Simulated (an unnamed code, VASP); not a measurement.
Given: the input of a run of the unnamed code on AgBr.

input.yaml

```yaml
crystal:
  lattice:
    - [0.0, 2.87015, 2.87015]
    - [2.87015, 0.0, 2.87015]
    - [2.87015, 2.87015, 0.0]
  atoms:
    - { symbol: Ag, position: [0.0, 0.0, 0.0] }
    - { symbol: Br, position: [0.5, 0.5, 0.5] }
hamiltonian:
  xc: blyp
  pseudopotentials: { kind: paw }
  dispersion: d4
kpoints:
  mp_grid: { grid: [8, 8, 8] }
scf:
  occupations: { method: fermi_dirac, width: 0.05 }
output:
  forces: true
  stress: true
relax:
  f_tol: 0.01
  max_steps: 40
  cell: { stress_tol: 0.05 }
```

Potentials or basis: unnamed-code PAW.

The run is started by

```sh
$ dft run input.yaml --threads 2 --pin off --max-ram 5632MiB --backend cpu --events-out ev --progress --plain --runs-dir out
```

Q: Translate it to VASP 6.6.1. Potentials there: VASP PAW PBE potentials, release 64 (Ag, Br).

A: As run (the cutoff follows the program's own potentials):

File INCAR:

```
SYSTEM = AgBr
PREC     = Accurate       ! precision mode
ENCUT    = 500            ! plane-wave cutoff, eV
EDIFF    = 1E-7           ! SCF threshold, eV
ISMEAR   = -1             ! smearing method
SIGMA    = 0.05           ! smearing width, eV
LREAL    = .FALSE.        ! projectors in reciprocal space
LASPH    = .TRUE.         ! aspherical terms in the spheres
NELM     = 120            ! most SCF steps
ALGO     = Normal         ! electronic algorithm
ISIF     = 3              ! what is computed and relaxed
LWAVE    = .FALSE.        ! write WAVECAR
LCHARG   = .FALSE.        ! write CHGCAR
GGA      = B5             ! functional
ALDAX    = 1.0          
AGGAX    = 1.0          
AGGAC    = 1.0          
ALDAC    = 0.0          
IVDW     = 13             ! dispersion correction
VDW_S6   = 1.0          
VDW_S8   = 2.34076671   
VDW_A1   = 0.44488865   
VDW_A2   = 4.0933009    
IBRION   = 2              ! ionic algorithm
NSW      = 60             ! ionic steps
EDIFFG   = -0.01          ! ionic threshold
GGA_COMPAT= .FALSE.      
NELMIN   = 4
```

The input KPOINTS:

```
Automatic mesh
0
G
  8 8 8
  0 0 0
```

POSCAR

```
AgBr
1.0
    0.0000000000      2.8701500000      2.8701500000
    2.8701500000      0.0000000000      2.8701500000
    2.8701500000      2.8701500000      0.0000000000
Ag Br
1 1
Direct
    0.0000000000      0.0000000000      0.0000000000
    0.5000000000      0.5000000000      0.5000000000
```

Potentials or basis: VASP PAW PBE potentials, release 64 (Ag, Br).

Run with:

```bash
$ cat potpaw_PBE.64/Ag/POTCAR potpaw_PBE.64/Br/POTCAR > POTCAR
$ mpirun -np 1 vasp_std > vasp.out
```

Both were run:

|  | VASP | unnamed code | unnamed code less VASP |
| --- | --- | --- | --- |
| relaxed volume (Å³/atom) | 24.30 | 24.25 | -0.045 |
| relaxed cell length with the largest relative difference (Å) | 4.096 | 4.093 | -0.0025 |

VASP's potentials were made for PBE, not for BLYP. VASP's potentials hold 18 valence electrons a cell and the unnamed code's 26, so a difference there can come from the potentials and not from the codes.

Noted on the unnamed code's run: the plane-wave basis is chosen anew once the cell has moved, so the energies of steps on either side of that aren't comparable.

Time and hardware:

|  | unnamed code | VASP |
| --- | --- | --- |
| wall time | 3 s | not given |
| run on | 2 threads | 1 core |
| processor | Arm Neoverse V1 | AMD EPYC 7R13 |
| launch command | `dft run input.yaml --threads 2 --pin off --max-ram 5632MiB --backend cpu --events-out ev --progress --plain --runs-dir out` | `mpirun -np 1 vasp_std > vasp.out` |

Each run was timed once on a host shared with other jobs, which can slow it. The unnamed code's time covers its whole relaxation, of 4 steps. The unnamed code was a development build. These times show the scale of the cost.
